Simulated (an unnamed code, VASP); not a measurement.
# One calculation of CoSi, two programs

The input INCAR:

```
SYSTEM = CoSi
PREC = Accurate
ENCUT = 520
EDIFF = 1E-6
ISMEAR = 0
SIGMA = 0.15
LREAL = .FALSE.
LASPH = .TRUE.
NELM = 60
ALGO = Fast
ISIF = 2
LWAVE = .FALSE.
LCHARG = .TRUE.
GGA = PS
LELF = .TRUE.
LVHAR = .TRUE.
NBANDS = 36
```

Contents of KPOINTS:

```
regular mesh
0
G
  10 10 10
  0 0 0
```

File POSCAR:

```
CoSi
1.0
    4.3858255225      0.0000000000      0.0000000000
    0.0000000000      4.3858255225      0.0000000000
    0.0000000000      0.0000000000      4.3858255225
Co Si
4 4
Direct
    0.1572485599      0.1294495820      0.1178456964
    0.3543553257      0.8543553257      0.6456446743
    0.6456446743      0.3543553257      0.8543553257
    0.8543553257      0.6456446743      0.3543553257
    0.8433288496      0.8433288496      0.8433288496
    0.6566711504      0.1566711504      0.3433288496
    0.3433288496      0.6566711504      0.1566711504
    0.1566711504      0.3433288496      0.6566711504
```

Input for the unnamed code:

```yaml
crystal:
  lattice:
    - [4.3858255225, 0.0, 0.0]
    - [0.0, 4.3858255225, 0.0]
    - [0.0, 0.0, 4.3858255225]
  atoms:
    - { symbol: Co, position: [0.1572485599, 0.129449582, 0.1178456964] }
    - { symbol: Co, position: [0.3543553257, 0.8543553257, 0.6456446743] }
    - { symbol: Co, position: [0.6456446743, 0.3543553257, 0.8543553257] }
    - { symbol: Co, position: [0.8543553257, 0.6456446743, 0.3543553257] }
    - { symbol: Si, position: [0.8433288496, 0.8433288496, 0.8433288496] }
    - { symbol: Si, position: [0.6566711504, 0.1566711504, 0.3433288496] }
    - { symbol: Si, position: [0.3433288496, 0.6566711504, 0.1566711504] }
    - { symbol: Si, position: [0.1566711504, 0.3433288496, 0.6566711504] }
basis:
  ecutwfc: 420
kpoints:
  mp_grid: { grid: [10, 10, 10] }
hamiltonian:
  xc: pbesol
scf:
  occupations: { method: gaussian, width: 0.15 }
output:
  forces: true
  stress: true
  eigenvalues: true
```

Alike in both runs: task single point; functional PBEsol; k mesh 10 × 10 × 10; occupations gaussian, width 0.15 eV; no spin polarisation.

|  | VASP | unnamed code |
| --- | --- | --- |
| version | VASP 6.6.1 | unnamed code |
| potentials or method | VASP PAW PBE potentials, release 64 (Co, Si) | scalar-relativistic, plane waves, PAW |
| plane-wave cutoff (eV) | 520 | 420 |
| valence electrons in the cell | 52 | 84 |

```tsv
	VASP	unnamed code	unnamed code less VASP
gap on the k mesh at the Fermi level (eV)	none	none	-
pressure (GPa)	1.4	1.2	-0.24
traceless stress, the component that is largest in VASP (GPa)	0.74	0.72	-0.026
rms of the force components (eV/Å)	0.467	0.463	-0.0039
```

VASP's potentials were made for PBE, not for PBEsol. Atom by atom the forces differ by 0.008 eV/Å (rms over components). A gap of «none» marks a metal or a gap that the smearing closes. VASP's potentials hold 52 valence electrons a cell and the unnamed code's 84, so a difference there can come from the potentials and not from the codes.

Time and hardware:

|  | unnamed code | VASP |
| --- | --- | --- |
| wall time | 36 s | not given |
| run on | 2 threads | 1 core |
| processor | AMD EPYC 9R45 (Zen 5) | virtual AMD Turin |
| launch command | `dft run input.yaml --threads 2 --pin off --max-ram 5120MiB --backend cpu --events-out ev --progress --plain --runs-dir out` | `mpirun -np 1 vasp_std > vasp.out` |

Each time is that of a single run on a host shared with other jobs, which can slow it. A run may also have computed things that aren't shown. The unnamed code was a development build.
